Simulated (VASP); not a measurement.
# MgC8 in VASP: a series of runs

MgC8 is run at these levels: PBE+D3(BJ); tasks: single point.

All numbers are computed with VASP 6.6.1; they aren't measurements. Logs are shortened: lines on timing, memory, paths and dates and some standing lists are left out, and cuts for length are marked.

## Step 1: The cell of the first run

The cell holds a slab with vacuum, 9 atoms: a = 4.931 Å, b = 4.931 Å, c = 17.000 Å, α = 90.00°, β = 90.00°, γ = 120.00°.

## Step 2: Single point, PBE+D3(BJ)

File INCAR:

```
SYSTEM = MgC8
ALGO = Normal
DIPOL = 0.5 0.5 0.261
EDIFF = 1E-6
ENCUT = 520
GGA = PE
GGA_COMPAT = .FALSE.
IDIPOL = 3
ISIF = 2
ISMEAR = 0
IVDW = 12
LASPH = .TRUE.
LCHARG = .FALSE.
LDIPOL = .TRUE.
LREAL = .FALSE.
LWAVE = .FALSE.
NBANDS = 27
NELM = 120
NELMDL = -8
PREC = Accurate
SIGMA = 0.1
```

File KPOINTS:

```
k-points
0
G
  6 6 1
  0 0 0
```

File POSCAR:

```
MgC8
1.0
    4.9314011428      0.0000000001      0.0000000000
   -2.4657005715      4.2707186659      0.0000000000
    0.0000000000      0.0000000000     17.0000000000
C Mg
8 1
Direct
    0.1666666667      0.3333333333      0.2352941176
    0.1666666667      0.8333333333      0.2352941176
    0.6666666667      0.3333333333      0.2352941176
    0.6666666667      0.8333333333      0.2352941176
    0.3333333333      0.1666666667      0.2352941176
    0.3333333333      0.6666666667      0.2352941176
    0.8333333333      0.1666666667      0.2352941176
    0.8333333333      0.6666666667      0.2352941176
    0.5000000000      0.0000000000      0.4664705882
```

Potentials or basis: VASP PAW PBE potentials, release 64 (C, Mg).

Command:

```bash
> cat potpaw_PBE.64/C/POTCAR potpaw_PBE.64/Mg/POTCAR > POTCAR
> mpirun -np 1 vasp_std > vasp.out
```

OUTCAR:

```text
SYSTEM = MgC8
   EDIFF = 1E-6
   ENCUT = 520
   GGA = PE
   ISIF = 2
   ISMEAR = 0
   IVDW = 12
   LASPH = .TRUE.
   LREAL = .FALSE.
   NELM = 120
   NELMDL = -8
   PREC = Accurate
 IVDW          = 12

 ion  position               nearest neighbor table
   1  0.167  0.333  0.235-   5 1.42   7 1.42   6 1.42
   2  0.167  0.833  0.235-   6 1.42   8 1.42   5 1.42
   3  0.667  0.333  0.235-   7 1.42   5 1.42   8 1.42
   4  0.667  0.833  0.235-   8 1.42   6 1.42   7 1.42
   5  0.333  0.167  0.235-   1 1.42   3 1.42   2 1.42
   6  0.333  0.667  0.235-   2 1.42   4 1.42   1 1.42
   7  0.833  0.167  0.235-   3 1.42   1 1.42   4 1.42
   8  0.833  0.667  0.235-   4 1.42   2 1.42   3 1.42
   9  0.500  0.000  0.466-

  LATTYP: Found a hexagonal cell.
 ALAT       =     4.9314011428
 C/A-ratio  =     3.4472961148

  Lattice vectors:

 A1 = (   4.9314011428,   0.0000000001,   0.0000000000)
 A2 = (  -2.4657005715,   4.2707186659,   0.0000000000)
 A3 = (   0.0000000000,   0.0000000000,  17.0000000000)

Analysis of symmetry for initial positions (statically):
=====================================================================
 Subroutine PRICEL returns:
 Original cell was already a primitive cell.

 Routine SETGRP: Setting up the symmetry group for a
 hexagonal supercell.

 Subroutine GETGRP returns: Found 12 space group operations
 (whereof  4 operations were pure point group operations)
 out of a pool of 24 trial point group operations.

The static configuration has the point symmetry C_2v.
 The point group associated with its full space group is C_6v.

Analysis of symmetry for dynamics (positions and initial velocities):
=====================================================================
 Subroutine PRICEL returns:
 Original cell was already a primitive cell.

 Routine SETGRP: Setting up the symmetry group for a
 hexagonal supercell.

 Subroutine GETGRP returns: Found 12 space group operations
 (whereof  4 operations were pure point group operations)
 out of a pool of 24 trial point group operations.

The dynamic configuration has the point symmetry C_2v.
 The point group associated with its full space group is C_6v.

 Subroutine INISYM returns: Found 12 space group operations
 (whereof  4 operations are pure point group operations),
 and found     1 'primitive' translations

----------------------------------------------------------------------------------------

                                     Primitive cell

  volume of cell :     358.0307

  direct lattice vectors                    reciprocal lattice vectors
     4.931401143  0.000000000  0.000000000     0.202782124  0.117076314  0.000000000
    -2.465700572  4.270718666  0.000000000    -0.000000000  0.234152628  0.000000000
     0.000000000  0.000000000 17.000000000     0.000000000  0.000000000  0.058823529

  length of vectors
     4.931401143  4.931401143 17.000000000     0.234152628  0.234152628  0.058823529

  position of ions in fractional coordinates (direct lattice)
     0.166666667  0.333333333  0.235294118
     0.166666667  0.833333333  0.235294118
     0.666666667  0.333333333  0.235294118
     0.666666667  0.833333333  0.235294118
     0.333333333  0.166666667  0.235294118
     0.333333333  0.666666667  0.235294118
     0.833333333  0.166666667  0.235294118
     0.833333333  0.666666667  0.235294118
     0.500000000  0.000000000  0.466470588

  ion indices of the primitive-cell ions
   primitive index   ion index
                 1           1
                 2           2
                 3           3
                 4           4
                 5           5
                 6           6
                 7           7
                 8           8
                 9           9

----------------------------------------------------------------------------------------

 KPOINTS: k-points

Automatic generation of k-mesh.
 Grid dimensions read from file:
 generate k-points for:    6    6    1

 Generating k-lattice:

  Cartesian coordinates                     Fractional coordinates (reciprocal lattice)
     0.033797021  0.019512719  0.000000000     0.166666667  0.000000000  0.000000000
    -0.000000000  0.039025438  0.000000000    -0.000000000  0.166666667  0.000000000
     0.000000000  0.000000000  0.058823529     0.000000000  0.000000000  1.000000000

  Length of vectors
     0.039025438  0.039025438  0.058823529

  Shift w.r.t. Gamma in fractional coordinates (k-lattice)
     0.000000000  0.000000000  0.000000000

 Subroutine IBZKPT returns following result:
 ===========================================

 Found      7 irreducible k-points:

 Following reciprocal coordinates:
            Coordinates               Weight
  0.000000  0.000000  0.000000      1.000000
  0.166667  0.000000  0.000000      6.000000
  0.333333 -0.000000  0.000000      6.000000
  0.500000  0.000000  0.000000      3.000000
  0.166667  0.166667  0.000000      6.000000
  0.333333  0.166667  0.000000     12.000000
  0.333333  0.333333  0.000000      2.000000
   k-points           NKPTS =      7   k-points in BZ     NKDIM =      7   number of bands    NBANDS=     27
   number of dos      NEDOS =    301   number of ions     NIONS =      9
   total plane-waves  NPLWV = 201600
   dimension x,y,z NGX =    40 NGY =   40 NGZ =  126
   dimension x,y,z NGXF=    80 NGYF=   80 NGZF=  252
   ions per type =               8   1
   NGX,Y,Z   is equivalent  to a cutoff of  13.48, 13.48, 12.32 a.u.
   NGXF,Y,Z  is equivalent  to a cutoff of  26.97, 26.97, 24.64 a.u.
 SYSTEM =  MgC8
   PREC   = accura    normal or accurate (medium, high low for compatibility)
   ISTART =      0    job   : 0-new  1-cont  2-samecut
   ICHARG =      2    charge: 1-file 2-atom 10-const
   ISPIN  =      1    spin polarized calculation?
   LNONCOLLINEAR =      F non collinear calculations
   LSORBIT =      F    spin-orbit coupling
   LASPH  =      T    aspherical Exc in radial PAW
   ENCUT  =  520.0 eV  38.22 Ry    6.18 a.u.   9.17  9.17 31.61*2*pi/ulx,y,z
   NELM   =    120;   NELMIN=  2; NELMDL= -8     # of ELM steps
   EDIFF  = 0.1E-05   stopping-criterion for ELM
   LREAL  =      F    real-space projection
   EDIFFG = 0.1E-04   stopping-criterion for IOM
   NSW    =      0    number of steps for IOM
   IBRION =     -1    ionic relax: 0-MD 1-quasi-New 2-CG
   NFREE  =      0    steps in history (QN), initial steepest desc. (CG)
   ISIF   =      2    stress and relaxation
   ISYM   =      2    0-nonsym 1-usesym 2-fastsym
   POTIM  = 0.5000    time-step for ionic-motion
   TEBEG  =    0.0;   TEEND  =   0.0 temperature during run
   PSTRESS=    0.0 pullay stress
   NELECT =      34.0000    total number of electrons
   NUPDOWN=      -1.0000    fix difference up-down
   EMIN   =  10.00;   EMAX   =-10.00  energy-range for DOS
   EFERMI =   0.00;   METHOD = LEGACY
   ISMEAR =     0;   SIGMA  =   0.10  broadening in eV -4-tet -1-fermi 0-gaus
   EFERMI_NEDOS =   21; number of points for ismear=-14 and -15
   IALGO  =     38    algorithm
   IMIX   =      4    mixing-type and parameters
     AMIX     =   0.40;   BMIX     =  1.00
     AMIX_MAG =   1.60;   BMIX_MAG =  1.00
  volume/ion in A,a.u.               =      39.78       268.46
  Fermi-wavevector in a.u.,A,eV,Ry     =   0.746898  1.411432  7.590092  0.557856
  Thomas-Fermi vector in A             =   1.842826
   LORBIT       =      0    0 simple, 1 ext, 2 COOP (PROOUT), +10 PAW based schemes
   GGA     = PE    functional components
   LHFCALC =     F    Hartree Fock is set to
   AEXX    =    0.0000 exact exchange contribution
   IVDW    =    12    specifies the selected vdW correction
   LEPSILON=     F    determine dielectric tensor
   LRPA    =     F    only Hartree local field effects (RPA)
 non-spin polarized calculation
 Gauss-broadening in eV      SIGMA  =   0.10
  energy-cutoff  :      520.00
  volume of cell :      358.03
 maximum number of plane-waves:      9678
 NGX is ok and might be reduce to    40
   NGX = 19   NGY = 19   NGZ = 63

 number of electron      33.9999997 magnetization

 dipolmoment           0.000000      0.000000     -0.013663 electrons x Angstroem

 Free energy of the ion-electron system (eV)
  ---------------------------------------------------
  ext. energy  EPLUGINS =         0.00000000
  ---------------------------------------------------
  free energy    TOTEN  =       -73.91176583 eV

  energy without entropy =      -73.90341285  energy(sigma->0) =      -73.90758934

 E-fermi :  -1.9570     XC(G=0):  -3.7094

 val. band max:       -1.9766203663   @ k =   0.3333   0.3333   0.0000
 cond. band min:      -0.6802359106   @ k =   0.3333   0.1667   0.0000
 fundamental gap:      1.2963844557
 Fermi energy:        -1.9569579395

 k-point     1 :       0.0000    0.0000    0.0000
  band No.  band energies     occupation
      1     -21.4910      2.00000
      2     -16.2494      2.00000
      3     -16.2494      2.00000
      4     -16.2436      2.00000
      5     -15.2085      2.00000
      6     -15.2051      2.00000
[... 19 lines left out ...]
     26       3.3580      0.00000
     27       5.0520      0.00000

 k-point     2 :       0.1667    0.0000    0.0000
  band No.  band energies     occupation
      1     -21.3269      2.00000
      2     -17.5092      2.00000
      3     -16.6438      2.00000
      4     -16.6414      2.00000
      5     -14.5432      2.00000
      6     -14.5425      2.00000
[... 19 lines left out ...]
     26       3.5818      0.00000
     27       4.7589      0.00000

 k-point     3 :       0.3333   -0.0000    0.0000
  band No.  band energies     occupation
      1     -20.8363      2.00000
      2     -18.9056      2.00000
      3     -17.0593      2.00000
      4     -17.0575      2.00000
      5     -13.3744      2.00000
      6     -13.3742      2.00000
[... 19 lines left out ...]
     26       4.0014      0.00000
     27       4.0267      0.00000

 k-point     4 :       0.5000    0.0000    0.0000
  band No.  band energies     occupation
      1     -20.0270      2.00000
      2     -20.0233      2.00000
      3     -17.2068      2.00000
      4     -17.2052      2.00000
      5     -12.4998      2.00000
      6     -12.4994      2.00000
[... 19 lines left out ...]
     26       3.7873      0.00000
     27       4.3784      0.00000

 k-point     5 :       0.1667    0.1667    0.0000
  band No.  band energies     occupation
      1     -20.9995      2.00000
      2     -18.1238      2.00000
      3     -18.1203      2.00000
      4     -15.8255      2.00000
      5     -14.8076      2.00000
      6     -12.6031      2.00000
[... 19 lines left out ...]
     26       4.0253      0.00000
     27       4.5740      0.00000

 k-point     6 :       0.3333    0.1667    0.0000
  band No.  band energies     occupation
      1     -20.3487      2.00000
      2     -19.3832      2.00000
      3     -18.4348      2.00000
      4     -15.7836      2.00000
      5     -13.9209      2.00000
      6     -11.6323      2.00000
[... 19 lines left out ...]
     26       4.1813      0.00000
     27       4.5305      0.00000

 k-point     7 :       0.3333    0.3333    0.0000
  band No.  band energies     occupation
      1     -19.5471      2.00000
      2     -19.5416      2.00000
      3     -19.5416      2.00000
      4     -14.5660      2.00000
      5     -14.5660      2.00000
      6     -12.5263      2.00000
[... 19 lines left out ...]
     26       4.4041      0.00000
     27       4.4061      0.00000

------------------------ aborting loop because EDIFF is reached ----------------------------------------

 vacuum level on the upper side and lower side of the slab       (xc-potential included)        -0.599        -0.292

 Edisp (eV)   -0.99015

 E8    (eV) :    -0.3247

  FORCE on cell =-STRESS in cart. coord.  units (eV):
  Direction    XX          YY          ZZ          XY          YZ          ZX
  --------------------------------------------------------------------------------------
  -------------------------------------------------------------------------------------
  Total      -0.29490    -0.29490    -0.55661     0.00000     0.00000    -0.00000
  in kB      -1.31968    -1.31968    -2.49084     0.00000     0.00000    -0.00000
  external pressure =       -1.71 kB  Pullay stress =        0.00 kB

 VOLUME and BASIS-vectors are now :
 -----------------------------------------------------------------------------
  energy-cutoff  :      520.00
  volume of cell :      358.03
      direct lattice vectors                 reciprocal lattice vectors
     4.931401143  0.000000000  0.000000000     0.202782124  0.117076314  0.000000000
    -2.465700572  4.270718666  0.000000000    -0.000000000  0.234152628  0.000000000
     0.000000000  0.000000000 17.000000000     0.000000000  0.000000000  0.058823529

 POSITION                                       TOTAL-FORCE (eV/Angst)
 -----------------------------------------------------------------------------------
      0.00000      1.42357      4.00000        -0.000000      0.000000      0.013713
     -1.23285      3.55893      4.00000        -0.008287     -0.004784      0.016654
      2.46570      1.42357      4.00000        -0.000000      0.009569      0.016654
      1.23285      3.55893      4.00000         0.008287     -0.004784      0.016654
      1.23285      0.71179      4.00000        -0.008287      0.004784      0.016654
     -0.00000      2.84715      4.00000         0.000000     -0.009569      0.016654
      3.69855      0.71179      4.00000         0.008287      0.004784      0.016654
      2.46570      2.84715      4.00000        -0.000000      0.000000      0.013713
      2.46570      0.00000      7.93000        -0.000000     -0.000000     -0.127352
 -----------------------------------------------------------------------------------
    total drift:                                0.000000      0.000000     -0.000475

  FREE ENERGIE OF THE ION-ELECTRON SYSTEM (eV)
  ---------------------------------------------------
  free  energy   TOTEN  =       -74.9019119478 eV

  energy  without entropy=      -74.8935589693  energy(sigma->0) =      -74.89773546

 vacuum level on the upper side and lower side of the slab         1.639         1.950
```

Run time: 3 min. Hardware: 1 thread of Intel Xeon 8481C, shared host; peak memory 0.49 GiB.

Results:

```yaml
Free_energy: -74.9019 eV
Largest_force: 0.127 eV/Å
Band_gap_on_the_k_mesh: zero (filled and empty bands touch)
Dispersion_energy_per_atom: -0.110 eV
```

Forces on the atoms (eV/Å):
```
C    0.000  0.000  0.014
C   -0.008 -0.005  0.017
C    0.000  0.010  0.017
C    0.008 -0.005  0.017
C   -0.008  0.005  0.017
C    0.000 -0.010  0.017
C    0.008  0.005  0.017
C    0.000  0.000  0.014
Mg   0.000  0.000 -0.127
```

## Step 3: Single point, PBE+D3(BJ)

File INCAR:

```
PREC = Accurate
ENCUT = 520
EDIFF = 1E-6
ISMEAR = 0
SIGMA = 0.1
LREAL = False
LASPH = True
NELM = 120
ALGO = Normal
ISIF = 2
LWAVE = False
LCHARG = False
LDIPOL = True
IDIPOL = 3
DIPOL = 0.5 0.5 0.248
GGA = PE
IVDW = 12
NBANDS = 27
GGA_COMPAT = False
NELMDL = -8
```

File KPOINTS:

```
regular mesh
0
Gamma
  6 6 1
```

POSCAR: that of step 2 with these lines changed.

```diff
@@ -16,2 +16,2 @@
     0.8333333333      0.6666666667      0.2352941176
-    0.5000000000      0.0000000000      0.4664705882
+    0.5000000000      0.0000000000      0.3500000000
```

Potentials or basis: VASP PAW PBE potentials, release 64 (C, Mg).

Command:

```bash
> cat potpaw_PBE.64/C/POTCAR potpaw_PBE.64/Mg/POTCAR > POTCAR
> mpirun -np 1 vasp_std > vasp.out
```

It took 1.9 min on 1 thread of Intel Xeon 8481C, shared host; peak memory 0.46 GiB.

The run converged. Its results:

* Free energy: -73.8740 eV
* Largest force: 1.434 eV/Å
* Band gap on the k mesh: zero (bands 17 and 18 overlap by 0.03 eV)
* Dispersion energy per atom: -0.094 eV

Forces in eV/Å, atoms in the order of the input:
```
C    0.000  0.000 -0.261
C   -0.535 -0.309 -0.152
C    0.000  0.618 -0.152
C    0.535 -0.309 -0.152
C   -0.535  0.309 -0.152
C    0.000 -0.618 -0.152
C    0.535  0.309 -0.152
C    0.000  0.000 -0.261
Mg   0.000  0.000  1.434
```

Levels at points of the mesh, in eV from the Fermi level:
| k point | band 13 | band 14 | band 15 | band 16 | band 17 | band 18 | band 19 | band 20 | band 21 | band 22 |
| --- | --- | --- | --- | --- | --- | --- | --- | --- | --- | --- |
| (0.00, 0.00, 0.00) | -4.11 | -3.99 | -3.99 | -3.31 | -1.25 | 0.17 | 0.26 | 0.26 | 2.68 | 3.35 |
| (0.50, 0.00, 0.00) | -6.19 | -6.08 | -4.34 | -3.96 | 0.09 | 1.32 | 1.41 | 1.82 | 4.41 | 4.46 |

The gap in the log of VASP goes by the Fermi energy; the results here count the filled bands.